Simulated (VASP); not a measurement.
# Sc (Cmce) in VASP: single point with r2SCAN

Aim: the single point of Sc with r2SCAN.

Program: VASP 6.6.1. These are calculated values, not measurements. Logs are shortened: lines on timing, memory, paths and dates and some standing lists are left out, and cuts for length are marked.

### 1 The cell of the first run

It takes space group Cmce (No. 64, orthorhombic). The conventional cell has a = 6.176 Å, b = 4.082 Å, c = 8.326 Å, α = 90.00°, β = 90.00°, γ = 90.00°. Within 3.1 Å of Sc (site symmetry m) lie 3 Sc at 2.30 to 3.01 Å.

### 2 Single point, r2SCAN

POSCAR reads:

```
Sc
1.0
    3.0882222546     -2.0410786644      0.0000000000
    3.0882222546      2.0410786644      0.0000000000
    0.0000000000      0.0000000000      8.3260685457
Sc
4
Direct
    0.8500000000      0.1500000000      0.1170000000
    0.6500000000      0.3500000000      0.6170000000
    0.1500000000      0.8500000000      0.8830000000
    0.3500000000      0.6500000000      0.3830000000
```

INCAR.step1 reads:

```
ALGO = Normal
EDIFF = 1E-4
ENCUT = 520
GGA = PE
ISMEAR = 0
LASPH = T
LCHARG = F
LREAL = F
LWAVE = T
NBANDS = 30
NELM = 100
PREC = Accurate
SIGMA = 0.1
```

INCAR.step2 reads:

```
ALGO = Normal
EDIFF = 1E-6
ENCUT = 520
ISIF = 2
ISMEAR = 0
ISTART = 1
LASPH = T
LCHARG = F
LMIXTAU = T
LREAL = F
LWAVE = F
METAGGA = R2SCAN
NBANDS = 30
NELM = 100
PREC = Accurate
SIGMA = 0.1
```

KPOINTS reads:

```
k-points
0
Gamma
  6 6 2
```

Potentials or basis: VASP PAW PBE potentials, release 64 (Sc_sv).

Started as:

```console
cat potpaw_PBE.64/Sc_sv/POTCAR > POTCAR
cp INCAR.step1 INCAR
mpirun -np 1 vasp_std > vasp.out
cp INCAR.step2 INCAR
mpirun -np 1 vasp_std > vasp.out
```

OUTCAR:

```text
EDIFF = 1E-6
   ENCUT = 520
   ISIF = 2
   ISMEAR = 0
   ISTART = 1
   LASPH = T
   LREAL = F
   METAGGA = R2SCAN
   NELM = 100
   PREC = Accurate

 ion  position               nearest neighbor table
   1  0.850  0.150  0.117-   3 2.30   4 3.01   4 3.01
   2  0.650  0.350  0.617-   4 2.30   3 3.01   3 3.01
   3  0.150  0.850  0.883-   1 2.30   2 3.01   2 3.01
   4  0.350  0.650  0.383-   2 2.30   1 3.01   1 3.01

  LATTYP: Found a base centered orthorhombic cell.
 ALAT       =     4.0821573288
 B/A-ratio  =     1.5130344109
 C/A-ratio  =     2.0396246090

  Lattice vectors:

 A1 = (  -3.0882222546,  -2.0410786644,   0.0000000000)
 A2 = (   3.0882222546,  -2.0410786644,   0.0000000000)
 A3 = (   0.0000000000,   0.0000000000,   8.3260685457)

Analysis of symmetry for initial positions (statically):
=====================================================================
 Subroutine PRICEL returns:
 Original cell was already a primitive cell.

 Routine SETGRP: Setting up the symmetry group for a
 base centered orthorhombic supercell.

 Subroutine GETGRP returns: Found  8 space group operations
 (whereof  4 operations were pure point group operations)
 out of a pool of  8 trial point group operations.

The static configuration has the point symmetry C_2h.
 The point group associated with its full space group is D_2h.

Analysis of symmetry for dynamics (positions and initial velocities):
=====================================================================
 Subroutine PRICEL returns:
 Original cell was already a primitive cell.

 Routine SETGRP: Setting up the symmetry group for a
 base centered orthorhombic supercell.

 Subroutine GETGRP returns: Found  8 space group operations
 (whereof  4 operations were pure point group operations)
 out of a pool of  8 trial point group operations.

The dynamic configuration has the point symmetry C_2h.
 The point group associated with its full space group is D_2h.

 Subroutine INISYM returns: Found  8 space group operations
 (whereof  4 operations are pure point group operations),
 and found     1 'primitive' translations

----------------------------------------------------------------------------------------

                                     Primitive cell

  volume of cell :     104.9635

  direct lattice vectors                    reciprocal lattice vectors
     3.088222255 -2.041078664  0.000000000     0.161905446 -0.244968510  0.000000000
     3.088222255  2.041078664  0.000000000     0.161905446  0.244968510  0.000000000
     0.000000000  0.000000000  8.326068546     0.000000000  0.000000000  0.120104704

  length of vectors
     3.701772387  3.701772387  8.326068546     0.293637437  0.293637437  0.120104704

  position of ions in fractional coordinates (direct lattice)
     0.850000000  0.150000000  0.117000000
     0.650000000  0.350000000  0.617000000
     0.150000000  0.850000000  0.883000000
     0.350000000  0.650000000  0.383000000

  ion indices of the primitive-cell ions
   primitive index   ion index
                 1           1
                 2           2
                 3           3
                 4           4

----------------------------------------------------------------------------------------

 KPOINTS: k-points

Automatic generation of k-mesh.
 Grid dimensions read from file:
 generate k-points for:    6    6    2

 Generating k-lattice:

  Cartesian coordinates                     Fractional coordinates (reciprocal lattice)
     0.026984241 -0.040828085  0.000000000     0.166666667  0.000000000  0.000000000
     0.026984241  0.040828085  0.000000000     0.000000000  0.166666667  0.000000000
     0.000000000  0.000000000  0.060052352     0.000000000  0.000000000  0.500000000

  Length of vectors
     0.048939573  0.048939573  0.060052352

  Shift w.r.t. Gamma in fractional coordinates (k-lattice)
     0.000000000  0.000000000  0.000000000

 Subroutine IBZKPT returns following result:
 ===========================================

 Found     26 irreducible k-points:

 Following reciprocal coordinates:
            Coordinates               Weight
  0.000000  0.000000  0.000000      1.000000
  0.166667  0.000000  0.000000      4.000000
  0.333333  0.000000  0.000000      4.000000
  0.500000  0.000000  0.000000      2.000000
  0.166667  0.166667  0.000000      2.000000
  0.333333  0.166667  0.000000      4.000000
[... 16 lines left out ...]
  0.333333  0.333333  0.500000      2.000000
  0.500000  0.333333  0.500000      4.000000
 [... further k-points ...]
   k-points           NKPTS =     26   k-points in BZ     NKDIM =     26   number of bands    NBANDS=     30
   number of dos      NEDOS =    301   number of ions     NIONS =      4
   total plane-waves  NPLWV =  50176
   dimension x,y,z NGX =    28 NGY =   28 NGZ =   64
   dimension x,y,z NGXF=    56 NGYF=   56 NGZF=  128
   ions per type =               4
   NGX,Y,Z   is equivalent  to a cutoff of  12.57, 12.57, 12.78 a.u.
   NGXF,Y,Z  is equivalent  to a cutoff of  25.15, 25.15, 25.56 a.u.
 SYSTEM =  unknown system
   PREC   = accura    normal or accurate (medium, high low for compatibility)
   ISTART =      1    job   : 0-new  1-cont  2-samecut
   ICHARG =      0    charge: 1-file 2-atom 10-const
   ISPIN  =      1    spin polarized calculation?
   LNONCOLLINEAR =      F non collinear calculations
   LSORBIT =      F    spin-orbit coupling
   LASPH  =      T    aspherical Exc in radial PAW
   ENCUT  =  520.0 eV  38.22 Ry    6.18 a.u.   6.88  6.88 15.48*2*pi/ulx,y,z
   NELM   =    100;   NELMIN=  2; NELMDL=  0     # of ELM steps
   EDIFF  = 0.1E-05   stopping-criterion for ELM
   LREAL  =      F    real-space projection
   EDIFFG = 0.1E-04   stopping-criterion for IOM
   NSW    =      0    number of steps for IOM
   IBRION =     -1    ionic relax: 0-MD 1-quasi-New 2-CG
   NFREE  =      0    steps in history (QN), initial steepest desc. (CG)
   ISIF   =      2    stress and relaxation
   ISYM   =      2    0-nonsym 1-usesym 2-fastsym
   POTIM  = 0.5000    time-step for ionic-motion
   TEBEG  =    0.0;   TEEND  =   0.0 temperature during run
   PSTRESS=    0.0 pullay stress
   NELECT =      44.0000    total number of electrons
   NUPDOWN=      -1.0000    fix difference up-down
   EMIN   =  10.00;   EMAX   =-10.00  energy-range for DOS
   EFERMI =   0.00;   METHOD = LEGACY
   ISMEAR =     0;   SIGMA  =   0.10  broadening in eV -4-tet -1-fermi 0-gaus
   EFERMI_NEDOS =   21; number of points for ismear=-14 and -15
   IALGO  =     38    algorithm
   IMIX   =      4    mixing-type and parameters
     AMIX     =   0.40;   BMIX     =  1.00
     AMIX_MAG =   1.60;   BMIX_MAG =  1.00
  volume/ion in A,a.u.               =      26.24       177.08
  Fermi-wavevector in a.u.,A,eV,Ry     =   1.225217  2.315324 20.424472  1.501156
  Thomas-Fermi vector in A             =   2.360263
   LORBIT       =      0    0 simple, 1 ext, 2 COOP (PROOUT), +10 PAW based schemes
   METAGGA = R2SCAN    functional components
   LHFCALC =     F    Hartree Fock is set to
   AEXX    =    0.0000 exact exchange contribution
   IVDW    =     0    specifies the selected vdW correction
   LEPSILON=     F    determine dielectric tensor
   LRPA    =     F    only Hartree local field effects (RPA)
 non-spin polarized calculation
 Gauss-broadening in eV      SIGMA  =   0.10
  energy-cutoff  :      520.00
  volume of cell :      104.96
 maximum number of plane-waves:      2862
   NGX = 13   NGY = 13   NGZ = 31

 number of electron      43.9999995 magnetization

 Free energy of the ion-electron system (eV)
  ---------------------------------------------------
  ext. energy  EPLUGINS =         0.00000000
  ---------------------------------------------------
  free energy    TOTEN  =       -42.24097374 eV

  energy without entropy =      -42.21194053  energy(sigma->0) =      -42.22645713

 E-fermi :   3.1290     XC(G=0): -10.2244

 val. band max:        3.1119924696   @ k =   0.3333   0.1667   0.0000
 cond. band min:       3.1315693675   @ k =   0.5000   0.0000   0.5000
 fundamental gap:      0.0195768980
 Fermi energy:         3.1289896691

 k-point     1 :       0.0000    0.0000    0.0000
  band No.  band energies     occupation
      1     -48.6608      2.00000
      2     -48.6098      2.00000
      3     -48.2526      2.00000
      4     -48.1991      2.00000
      5     -27.2327      2.00000
      6     -27.1248      2.00000
[... 22 lines left out ...]
     29       5.3238      0.00000
     30       5.4785      0.00000

 k-point     2 :       0.1667    0.0000    0.0000
  band No.  band energies     occupation
      1     -48.6545      2.00000
      2     -48.6103      2.00000
      3     -48.2494      2.00000
      4     -48.2031      2.00000
      5     -27.2288      2.00000
      6     -27.1374      2.00000
[... 22 lines left out ...]
     29       5.2340      0.00000
     30       5.2921      0.00000

 k-point     3 :       0.3333    0.0000    0.0000
  band No.  band energies     occupation
      1     -48.6395      2.00000
      2     -48.6139      2.00000
      3     -48.2404      2.00000
      4     -48.2137      2.00000
      5     -27.2178      2.00000
      6     -27.1673      2.00000
[... 22 lines left out ...]
     29       5.2748      0.00000
     30       5.3608      0.00000

 k-point     4 :       0.5000    0.0000    0.0000
  band No.  band energies     occupation
      1     -48.6238      2.00000
      2     -48.6238      2.00000
      3     -48.2274      2.00000
      4     -48.2274      2.00000
      5     -27.1977      2.00000
      6     -27.1977      2.00000
[... 22 lines left out ...]
     29       5.3851      0.00000
     30       5.3851      0.00000

 k-point     5 :       0.1667    0.1667    0.0000
  band No.  band energies     occupation
      1     -48.6572      2.00000
      2     -48.6075      2.00000
      3     -48.2508      2.00000
      4     -48.1987      2.00000
      5     -27.2290      2.00000
      6     -27.1277      2.00000
[... 22 lines left out ...]
     29       5.2928      0.00000
     30       5.6134      0.00000
[... 526 lines left out ...]
     29       5.3242      0.00000
     30       5.3242      0.00000

 k-point    22 :      -0.1667    0.1667    0.5000
  band No.  band energies     occupation
      1     -48.6286      2.00000
      2     -48.6286      2.00000
      3     -48.2271      2.00000
      4     -48.2271      2.00000
      5     -27.1912      2.00000
      6     -27.1912      2.00000
[... 22 lines left out ...]
     29       5.5913      0.00000
     30       5.5923      0.00000

 k-point    23 :       0.3333    0.3333    0.5000
  band No.  band energies     occupation
      1     -48.6280      2.00000
      2     -48.6280      2.00000
      3     -48.2211      2.00000
      4     -48.2211      2.00000
      5     -27.1802      2.00000
      6     -27.1802      2.00000
[... 22 lines left out ...]
     29       5.8549      0.00000
     30       5.8549      0.00000

 k-point    24 :       0.5000    0.3333    0.5000
  band No.  band energies     occupation
      1     -48.6247      2.00000
      2     -48.6247      2.00000
      3     -48.2219      2.00000
      4     -48.2219      2.00000
      5     -27.1834      2.00000
      6     -27.1834      2.00000
[... 22 lines left out ...]
     29       6.0098      0.00000
     30       6.0098      0.00000

 [... further k-points ...]
[... 5 lines left out ...]
  --------------------------------------------------------------------------------------
  -------------------------------------------------------------------------------------
  Total       -9.7626593     -0.7178959      6.8593001      0.0000000     -0.0000000      0.0000000
  in kB     -149.0185892    -10.9580626    104.7013111      0.0000000     -0.0000000      0.0000000
  external PRESSURE =     -18.4251135 kB  Pullay stress =       0.0000000 kB

 VOLUME and BASIS-vectors are now :
 -----------------------------------------------------------------------------
  energy-cutoff  :      520.00
  volume of cell :      104.96
      direct lattice vectors                 reciprocal lattice vectors
     3.088222255 -2.041078664  0.000000000     0.161905446 -0.244968510  0.000000000
     3.088222255  2.041078664  0.000000000     0.161905446  0.244968510  0.000000000
     0.000000000  0.000000000  8.326068546     0.000000000  0.000000000  0.120104704

 POSITION                                       TOTAL-FORCE (eV/Angst)
 -----------------------------------------------------------------------------------
      3.08822     -1.42876      0.97415         0.000000      1.831393      1.689091
      3.08822     -0.61232      5.13718         0.000000     -1.831393      1.689091
      3.08822      1.42876      7.35192         0.000000     -1.831393     -1.689091
      3.08822      0.61232      3.18888         0.000000      1.831393     -1.689091
 -----------------------------------------------------------------------------------
    total drift:                               -0.000000     -0.000000     -0.000000

  FREE ENERGIE OF THE ION-ELECTRON SYSTEM (eV)
  ---------------------------------------------------
  free  energy   TOTEN  =       -42.2409737351 eV

  energy  without entropy=      -42.2119405334  energy(sigma->0) =      -42.22645713
```

Run time: 3.2 min. Hardware: 1 thread of AMD EPYC 9R45 (Zen 5), shared host; peak memory 0.22 GiB.

What came out:

| Item | Value |
| --- | --- |
| Free energy | -42.2410 eV |
| Pressure | -1.8 GPa |
| Largest force | 2.491 eV/Å |
| Band gap on the k mesh | zero (bands 22 and 23 overlap by 0.89 eV) |

Forces in eV/Å, atoms in the order of the input:
```
Sc   0.000  1.831  1.689
Sc   0.000 -1.831  1.689
Sc   0.000 -1.831 -1.689
Sc   0.000  1.831 -1.689
```

Caveat: the k points lie up to 0.38 Å⁻¹ apart, too coarse for converged energies and pressures of a metal; the PAW data sets were made with another functional, which shifts forces and pressure a little.
